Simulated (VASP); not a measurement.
# ZnS3 (P-42_1m) in VASP: a series of runs

Runs on ZnS3. Level: PBE. Tasks: single point, relaxation of cell and atoms.

Program: VASP 6.6.1. These are calculated values, not measurements. Logs are shortened: lines on timing, memory, paths and dates and some standing lists are left out, and cuts for length are marked.

### Step 1. The cell of the first run

Symmetry: P-42_1m, No. 113, tetragonal system. Conventional cell: a = 5.460 Å, b = 5.460 Å, c = 7.411 Å, α = 90.00°, β = 90.00°, γ = 90.00°. Zn (site symmetry -4) has 4 S at 2.35 Å within 3.1 Å. S (site symmetry m) has 1 S at 2.08 Å and 2 Zn at 2.35 Å within 2.8 Å. Within 2.8 Å of S (site symmetry 2mm) lie 2 S at 2.08 Å.

### Step 2. Single point, PBE

Input file INCAR:

```
SYSTEM = ZnS3
ALGO = Normal
EDIFF = 1E-6
ENCUT = 520
GGA = PE
ISIF = 2
ISMEAR = 0
LASPH = .True.
LCHARG = .False.
LREAL = .False.
LWAVE = .False.
NBANDS = 40
NELM = 100
PREC = Accurate
SIGMA = 0.1
```

Input file KPOINTS:

```
k-points
0
Gamma
  4 4 6
  0 0 0
```

Input file POSCAR:

```
ZnS3
1.0
    5.4600151382      0.0000000000      0.0000000000
    0.0000000000      5.4600151382      0.0000000000
    0.0000000000      0.0000000000      7.4108488258
Zn S
2 6
Direct
    0.5000000000      0.5000000000      0.0000000000
    0.0000000000      0.0000000000      0.0000000000
    0.7253020469      0.7746979531      0.8212834907
    0.7746979531      0.2746979531      0.1787165093
    0.5000000000      0.0000000000      0.6669860442
    0.0000000000      0.5000000000      0.3330139558
    0.2746979531      0.2253020469      0.8212834907
    0.2253020469      0.7253020469      0.1787165093
```

Potentials or basis: VASP PAW PBE potentials, release 64 (Zn, S).

Launch:

```
$ cat potpaw_PBE.64/Zn/POTCAR potpaw_PBE.64/S/POTCAR > POTCAR
$ mpirun -np 1 vasp_std > vasp.out
```

OUTCAR:

```text
SYSTEM = ZnS3
   EDIFF = 1E-6
   ENCUT = 520
   GGA = PE
   ISIF = 2
   ISMEAR = 0
   LASPH = .True.
   LREAL = .False.
   NELM = 100
   PREC = Accurate

 ion  position               nearest neighbor table
   1  0.500  0.500  0.000-   3 2.35   4 2.35   7 2.35   8 2.35
   2  0.000  0.000  0.000-   3 2.35   4 2.35   7 2.35   8 2.35
   3  0.725  0.775  0.821-   5 2.08   2 2.35   1 2.35
   4  0.775  0.275  0.179-   6 2.08   2 2.35   1 2.35
   5  0.500  0.000  0.667-   3 2.08   7 2.08
   6  0.000  0.500  0.333-   4 2.08   8 2.08
   7  0.275  0.225  0.821-   5 2.08   2 2.35   1 2.35
   8  0.225  0.725  0.179-   6 2.08   2 2.35   1 2.35

  LATTYP: Found a simple tetragonal cell.
 ALAT       =     5.4600151382
 C/A-ratio  =     1.3572945566

  Lattice vectors:

 A1 = (   5.4600151382,   0.0000000000,   0.0000000000)
 A2 = (   0.0000000000,   5.4600151382,   0.0000000000)
 A3 = (   0.0000000000,   0.0000000000,   7.4108488258)

Analysis of symmetry for initial positions (statically):
=====================================================================
 Subroutine PRICEL returns:
 Original cell was already a primitive cell.

 Routine SETGRP: Setting up the symmetry group for a
 simple tetragonal supercell.

 Subroutine GETGRP returns: Found  8 space group operations
 (whereof  4 operations were pure point group operations)
 out of a pool of 16 trial point group operations.

The static configuration has the point symmetry S_4 .
 The point group associated with its full space group is D_2d.

Analysis of symmetry for dynamics (positions and initial velocities):
=====================================================================
 Subroutine PRICEL returns:
 Original cell was already a primitive cell.

 Routine SETGRP: Setting up the symmetry group for a
 simple tetragonal supercell.

 Subroutine GETGRP returns: Found  8 space group operations
 (whereof  4 operations were pure point group operations)
 out of a pool of 16 trial point group operations.

The dynamic configuration has the point symmetry S_4 .
 The point group associated with its full space group is D_2d.

 Subroutine INISYM returns: Found  8 space group operations
 (whereof  4 operations are pure point group operations),
 and found     1 'primitive' translations

----------------------------------------------------------------------------------------

                                     Primitive cell

  volume of cell :     220.9305

  direct lattice vectors                    reciprocal lattice vectors
     5.460015138  0.000000000  0.000000000     0.183149675  0.000000000  0.000000000
     0.000000000  5.460015138  0.000000000     0.000000000  0.183149675  0.000000000
     0.000000000  0.000000000  7.410848826     0.000000000  0.000000000  0.134937309

  length of vectors
     5.460015138  5.460015138  7.410848826     0.183149675  0.183149675  0.134937309

  position of ions in fractional coordinates (direct lattice)
     0.500000000  0.500000000  0.000000000
     0.000000000  0.000000000  0.000000000
     0.725302047  0.774697953  0.821283491
     0.774697953  0.274697953  0.178716509
     0.500000000  0.000000000  0.666986044
     0.000000000  0.500000000  0.333013956
     0.274697953  0.225302047  0.821283491
     0.225302047  0.725302047  0.178716509

  ion indices of the primitive-cell ions
   primitive index   ion index
                 1           1
                 2           2
                 3           3
                 4           4
                 5           5
                 6           6
                 7           7
                 8           8

----------------------------------------------------------------------------------------

 KPOINTS: k-points

Automatic generation of k-mesh.
 Grid dimensions read from file:
 generate k-points for:    4    4    6

 Generating k-lattice:

  Cartesian coordinates                     Fractional coordinates (reciprocal lattice)
     0.045787419  0.000000000  0.000000000     0.250000000  0.000000000  0.000000000
     0.000000000  0.045787419  0.000000000     0.000000000  0.250000000  0.000000000
     0.000000000  0.000000000  0.022489552     0.000000000  0.000000000  0.166666667

  Length of vectors
     0.045787419  0.045787419  0.022489552

  Shift w.r.t. Gamma in fractional coordinates (k-lattice)
     0.000000000  0.000000000  0.000000000

 Subroutine IBZKPT returns following result:
 ===========================================

 Found     24 irreducible k-points:

 Following reciprocal coordinates:
            Coordinates               Weight
  0.000000  0.000000  0.000000      1.000000
  0.250000  0.000000  0.000000      4.000000
  0.500000  0.000000  0.000000      2.000000
  0.250000  0.250000  0.000000      4.000000
  0.500000  0.250000  0.000000      4.000000
  0.500000  0.500000  0.000000      1.000000
[... 16 lines left out ...]
  0.500000  0.250000  0.500000      4.000000
  0.500000  0.500000  0.500000      1.000000
   k-points           NKPTS =     24   k-points in BZ     NKDIM =     24   number of bands    NBANDS=     40
   number of dos      NEDOS =    301   number of ions     NIONS =      8
   total plane-waves  NPLWV =  98784
   dimension x,y,z NGX =    42 NGY =   42 NGZ =   56
   dimension x,y,z NGXF=    84 NGYF=   84 NGZF=  112
   ions per type =               2   6
   NGX,Y,Z   is equivalent  to a cutoff of  12.79, 12.79, 12.56 a.u.
   NGXF,Y,Z  is equivalent  to a cutoff of  25.58, 25.58, 25.12 a.u.
 SYSTEM =  ZnS3
   PREC   = accura    normal or accurate (medium, high low for compatibility)
   ISTART =      0    job   : 0-new  1-cont  2-samecut
   ICHARG =      2    charge: 1-file 2-atom 10-const
   ISPIN  =      1    spin polarized calculation?
   LNONCOLLINEAR =      F non collinear calculations
   LSORBIT =      F    spin-orbit coupling
   LASPH  =      T    aspherical Exc in radial PAW
   ENCUT  =  520.0 eV  38.22 Ry    6.18 a.u.  10.15 10.15 13.78*2*pi/ulx,y,z
   NELM   =    100;   NELMIN=  2; NELMDL= -5     # of ELM steps
   EDIFF  = 0.1E-05   stopping-criterion for ELM
   LREAL  =      F    real-space projection
   EDIFFG = 0.1E-04   stopping-criterion for IOM
   NSW    =      0    number of steps for IOM
   IBRION =     -1    ionic relax: 0-MD 1-quasi-New 2-CG
   NFREE  =      0    steps in history (QN), initial steepest desc. (CG)
   ISIF   =      2    stress and relaxation
   ISYM   =      2    0-nonsym 1-usesym 2-fastsym
   POTIM  = 0.5000    time-step for ionic-motion
   TEBEG  =    0.0;   TEEND  =   0.0 temperature during run
   PSTRESS=    0.0 pullay stress
   NELECT =      60.0000    total number of electrons
   NUPDOWN=      -1.0000    fix difference up-down
   EMIN   =  10.00;   EMAX   =-10.00  energy-range for DOS
   EFERMI =   0.00;   METHOD = LEGACY
   ISMEAR =     0;   SIGMA  =   0.10  broadening in eV -4-tet -1-fermi 0-gaus
   EFERMI_NEDOS =   21; number of points for ismear=-14 and -15
   IALGO  =     38    algorithm
   IMIX   =      4    mixing-type and parameters
     AMIX     =   0.40;   BMIX     =  1.00
     AMIX_MAG =   1.60;   BMIX_MAG =  1.00
  volume/ion in A,a.u.               =      27.62       186.36
  Fermi-wavevector in a.u.,A,eV,Ry     =   1.060165  2.003421 15.292259  1.123949
  Thomas-Fermi vector in A             =   2.195536
   LORBIT       =      0    0 simple, 1 ext, 2 COOP (PROOUT), +10 PAW based schemes
   GGA     = PE    functional components
   LHFCALC =     F    Hartree Fock is set to
   AEXX    =    0.0000 exact exchange contribution
   IVDW    =     0    specifies the selected vdW correction
   LEPSILON=     F    determine dielectric tensor
   LRPA    =     F    only Hartree local field effects (RPA)
 non-spin polarized calculation
 Gauss-broadening in eV      SIGMA  =   0.10
  energy-cutoff  :      520.00
  volume of cell :      220.93
 maximum number of plane-waves:      5988
 NGX is ok and might be reduce to    42
   NGX = 21   NGY = 21   NGZ = 27

 number of electron      59.9999986 magnetization

 Free energy of the ion-electron system (eV)
  ---------------------------------------------------
  ext. energy  EPLUGINS =         0.00000000
  ---------------------------------------------------
  free energy    TOTEN  =       -29.24196029 eV

  energy without entropy =      -29.24196029  energy(sigma->0) =      -29.24196029

 E-fermi :   1.4540     XC(G=0):  -7.7798

 val. band max:        1.0114995135   @ k =   0.0000   0.0000   0.5000
 cond. band min:       2.7432273726   @ k =   0.0000   0.0000   0.5000
 fundamental gap:      1.7317278591
 Fermi energy:         1.4539872478

 k-point     1 :       0.0000    0.0000    0.0000
  band No.  band energies     occupation
      1     -14.5229      2.00000
      2     -14.3011      2.00000
      3     -11.9939      2.00000
      4     -11.9939      2.00000
      5      -9.8201      2.00000
      6      -9.2201      2.00000
[... 32 lines left out ...]
     39       7.2444      0.00000
     40       7.2444      0.00000

 k-point     2 :       0.2500    0.0000    0.0000
  band No.  band energies     occupation
      1     -14.4659      2.00000
      2     -14.3052      2.00000
      3     -12.0720      2.00000
      4     -12.0692      2.00000
      5      -9.6635      2.00000
      6      -9.2296      2.00000
[... 32 lines left out ...]
     39       7.1142      0.00000
     40       7.3268      0.00000

 k-point     3 :       0.5000    0.0000    0.0000
  band No.  band energies     occupation
      1     -14.3581      2.00000
      2     -14.3581      2.00000
      3     -12.1453      2.00000
      4     -12.1453      2.00000
      5      -9.3756      2.00000
      6      -9.3756      2.00000
[... 32 lines left out ...]
     39       7.4185      0.00000
     40       7.4185      0.00000

 k-point     4 :       0.2500    0.2500    0.0000
  band No.  band energies     occupation
      1     -14.4184      2.00000
      2     -14.3023      2.00000
      3     -12.1427      2.00000
      4     -12.1197      2.00000
      5      -9.5536      2.00000
      6      -9.2336      2.00000
[... 32 lines left out ...]
     39       7.0889      0.00000
     40       7.5024      0.00000
[... 772 lines left out ...]
     39       6.7718      0.00000
     40       7.2088      0.00000

 k-point    23 :       0.5000    0.2500    0.5000
  band No.  band energies     occupation
      1     -14.3332      2.00000
      2     -14.3332      2.00000
      3     -12.1938      2.00000
      4     -12.1938      2.00000
      5      -9.3412      2.00000
      6      -9.3412      2.00000
[... 32 lines left out ...]
     39       7.3725      0.00000
     40       7.3725      0.00000

 k-point    24 :       0.5000    0.5000    0.5000
  band No.  band energies     occupation
      1     -14.3090      2.00000
      2     -14.3090      2.00000
      3     -12.2379      2.00000
      4     -12.2379      2.00000
      5      -9.3118      2.00000
      6      -9.3118      2.00000
[... 32 lines left out ...]
     39       7.4807      0.00000
     40       7.4807      0.00000

------------------------ aborting loop because EDIFF is reached ----------------------------------------

  FORCE on cell =-STRESS in cart. coord.  units (eV):
  Direction    XX          YY          ZZ          XY          YZ          ZX
  --------------------------------------------------------------------------------------
  -------------------------------------------------------------------------------------
  Total       -0.1740218     -0.1740218     -0.0551743      0.0000000      0.0000000      0.0000000
  in kB       -1.2619975     -1.2619975     -0.4001211      0.0000000      0.0000000      0.0000000
  external PRESSURE =      -0.9747053 kB  Pullay stress =       0.0000000 kB

 VOLUME and BASIS-vectors are now :
 -----------------------------------------------------------------------------
  energy-cutoff  :      520.00
  volume of cell :      220.93
      direct lattice vectors                 reciprocal lattice vectors
     5.460015138  0.000000000  0.000000000     0.183149675  0.000000000  0.000000000
     0.000000000  5.460015138  0.000000000     0.000000000  0.183149675  0.000000000
     0.000000000  0.000000000  7.410848826     0.000000000  0.000000000  0.134937309

 POSITION                                       TOTAL-FORCE (eV/Angst)
 -----------------------------------------------------------------------------------
      2.73001      2.73001      0.00000         0.000000     -0.000000      0.000000
      0.00000      0.00000      0.00000         0.000000     -0.000000      0.000000
      3.96016      4.22986      6.08641        -0.056746      0.056746     -0.048011
      4.22986      1.49985      1.32444         0.056746      0.056746      0.048011
      2.73001      0.00000      4.94293         0.000000     -0.000000      0.098940
      0.00000      2.73001      2.46792         0.000000     -0.000000     -0.098940
      1.49985      1.23015      6.08641         0.056746     -0.056746     -0.048011
      1.23015      3.96016      1.32444        -0.056746     -0.056746      0.048011
 -----------------------------------------------------------------------------------
    total drift:                                0.000000      0.000000      0.000000

  FREE ENERGIE OF THE ION-ELECTRON SYSTEM (eV)
  ---------------------------------------------------
  free  energy   TOTEN  =       -29.2419602914 eV

  energy  without entropy=      -29.2419602914  energy(sigma->0) =      -29.24196029
```

It took 6.5 min on 1 thread of Intel Xeon 8259CL, shared host; peak memory 0.4 GiB.

Results:

- Free energy: -29.2420 eV
- Pressure: -0.1 GPa
- Largest force: 0.099 eV/Å
- Band gap on the k mesh: 1.73 eV

Forces on the atoms (eV/Å):
```
Zn   0.000  0.000  0.000
Zn   0.000  0.000  0.000
S   -0.057  0.057 -0.048
S    0.057  0.057  0.048
S    0.000  0.000  0.099
S    0.000  0.000 -0.099
S    0.057 -0.057 -0.048
S   -0.057 -0.057  0.048
```

Stress tensor (GPa, compression positive):
```
-0.13  0.00  0.00
 0.00 -0.13  0.00
 0.00  0.00 -0.04
```

Levels at points of the mesh, in eV from the valence-band top:
| k point | band 26 | band 27 | band 28 | band 29 | band 30 | band 31 | band 32 | band 33 | band 34 | band 35 |
| --- | --- | --- | --- | --- | --- | --- | --- | --- | --- | --- |
| (0.00, 0.00, 0.00) | -1.73 | -1.73 | -1.21 | -0.13 | -0.13 | 1.81 | 2.62 | 2.89 | 2.89 | 3.14 |
| (0.50, 0.00, 0.00) | -2.06 | -1.53 | -1.53 | -0.60 | -0.60 | 2.38 | 2.38 | 3.15 | 3.15 | 4.79 |
| (0.50, 0.50, 0.00) | -1.79 | -1.78 | -1.78 | -0.54 | -0.54 | 1.99 | 1.99 | 3.10 | 3.10 | 4.29 |
| (0.00, 0.00, 0.50) | -1.84 | -1.84 | -0.90 | 0.00 | 0.00 | 1.73 | 2.19 | 2.98 | 2.98 | 3.32 |
| (0.50, 0.00, 0.50) | -1.97 | -1.56 | -1.56 | -0.60 | -0.60 | 2.45 | 2.45 | 3.12 | 3.12 | 4.74 |
| (0.50, 0.50, 0.50) | -1.78 | -1.57 | -1.57 | -0.86 | -0.86 | 2.20 | 2.20 | 3.03 | 3.03 | 4.32 |

A k mesh can miss the band edges.

### Step 3. Relaxation of cell and atoms, PBE

This run uses another cell than the first one, of 16.18 Å³/atom.

Input file INCAR:

```
PREC = Accurate ; ENCUT = 600
EDIFF = 1E-7 ; ISMEAR = 0
SIGMA = 0.1 ; LREAL = False
LASPH = True ; NELM = 60
ALGO = Normal ; ISIF = 3
LWAVE = False ; LCHARG = False
GGA = PE ; IBRION = 2
NSW = 100 ; EDIFFG = -0.05
```

Input file KPOINTS:

```
Automatic mesh
0
Gamma
  4 4 6
```

Input file POSCAR:

```
ZnS3
1.0
    5.9760579637      0.0000000000      0.0000000000
    0.0000000000      5.9760579637      0.0000000000
    0.0000000000      0.0000000000      3.6241789337
Zn S
2 6
Direct
    0.5000000000      0.5000000000      0.0000000000
    0.0000000000      0.0000000000      0.0000000000
    0.6778791300      0.8221208700      0.4751871600
    0.8221208700      0.3221208700      0.5248128400
    0.5000000000      0.0000000000      0.2115096000
    0.0000000000      0.5000000000      0.7884904000
    0.3221208700      0.1778791300      0.4751871600
    0.1778791300      0.6778791300      0.5248128400
```

Potentials or basis: VASP PAW PBE potentials, release 64 (Zn, S).

Launch:

```
$ cat potpaw_PBE.64/Zn/POTCAR potpaw_PBE.64/S/POTCAR > POTCAR
$ mpirun -np 1 vasp_std > vasp.out
```

Wall time 28 min (1 thread of Intel Xeon 8259CL, shared host); peak memory 0.33 GiB.

Results (log left out):

* Free energy: -25.1693 eV
* Relaxed volume: 18.30 Å³/atom
* Relaxed cell: a = 6.497 Å, b = 6.497 Å, c = 3.469 Å, α = 90.00°, β = 90.00°, γ = 90.00°
* Space group after relaxing (to 0.1 Å): P-42_1m (No. 113)
* Energy gained by relaxing: 520.5 meV/atom
* Ionic steps: 13
* Pressure after relaxing: 0.0 GPa
* Largest force after relaxing: 0.016 eV/Å
* Band gap on the k mesh: zero (bands 30 and 31 overlap by 0.30 eV)

Forces on the atoms (eV/Å):
```
Zn   0.000  0.000  0.000
Zn   0.000  0.000  0.000
S   -0.009  0.009  0.010
S    0.009  0.009 -0.010
S    0.000  0.000  0.006
S    0.000  0.000 -0.006
S    0.009 -0.009  0.010
S   -0.009 -0.009 -0.010
```

Stress tensor (GPa, compression positive):
```
 0.09  0.00  0.00
 0.00  0.09  0.00
 0.00  0.00 -0.07
```

The path:
```
step  energy change (eV)  largest force (eV/Å)  pressure (GPa)  volume (Å³)
   1              0.0000                7.6175           29.53       129.43
   2              0.6907                1.9685          -12.69       193.26
   3             -3.6953                1.3442           -3.21       151.39
   4             -3.7677                1.0723           -1.85       149.34
   5             -3.8027                0.6314            0.22       146.60
   6             -3.8026                0.6947           -0.07       146.96
   7             -4.0803                0.3446           -0.54       147.74
   8             -4.1594                0.1095           -0.71       148.19
   9             -4.1595                0.1113           -0.70       148.21
  10             -4.1621                0.1381            0.30       146.48
  11             -4.1629                0.0791           -0.04       147.05
  12             -4.1636                0.0510           -0.01       146.83
  13             -4.1642                0.0157            0.03       146.40
```

Final structure:
```
Zn S
1.0
     6.49670    0.00000    0.00000
     0.00000    6.49670    0.00000
     0.00000    0.00000    3.46858
Zn S
2 6
Direct
  0.50000 0.50000 0.00000
  0.00000 0.00000 0.00000
  0.69362 0.80638 0.48933
  0.80638 0.30638 0.51067
  0.50000 0.00000 0.18643
  0.00000 0.50000 0.81357
  0.30638 0.19362 0.48933
  0.19362 0.69362 0.51067
```

Levels at points of the mesh, in eV from the Fermi level:
```tsv
k point	band 27	band 28	band 29	band 30	band 31	band 32	band 33	band 34
(0.00, 0.00, 0.00)	-0.61	-0.61	-0.30	-0.30	0.04	1.64	2.30	3.25
(0.50, 0.00, 0.00)	-0.80	-0.80	-0.11	-0.11	1.27	1.27	2.65	2.65
(0.50, 0.50, 0.00)	-1.40	-1.40	-0.84	-0.84	1.65	1.65	1.99	1.99
(0.00, 0.00, 0.50)	-2.00	-1.70	-0.28	-0.28	-0.25	2.46	2.77	3.61
(0.50, 0.00, 0.50)	-1.68	-1.68	-0.04	-0.04	0.30	0.30	2.74	2.74
(0.50, 0.50, 0.50)	-1.83	-1.83	-1.28	-1.28	1.10	1.10	3.02	3.02
```

Caveat: semilocal functionals underestimate gaps, so a narrow gap can read as zero.
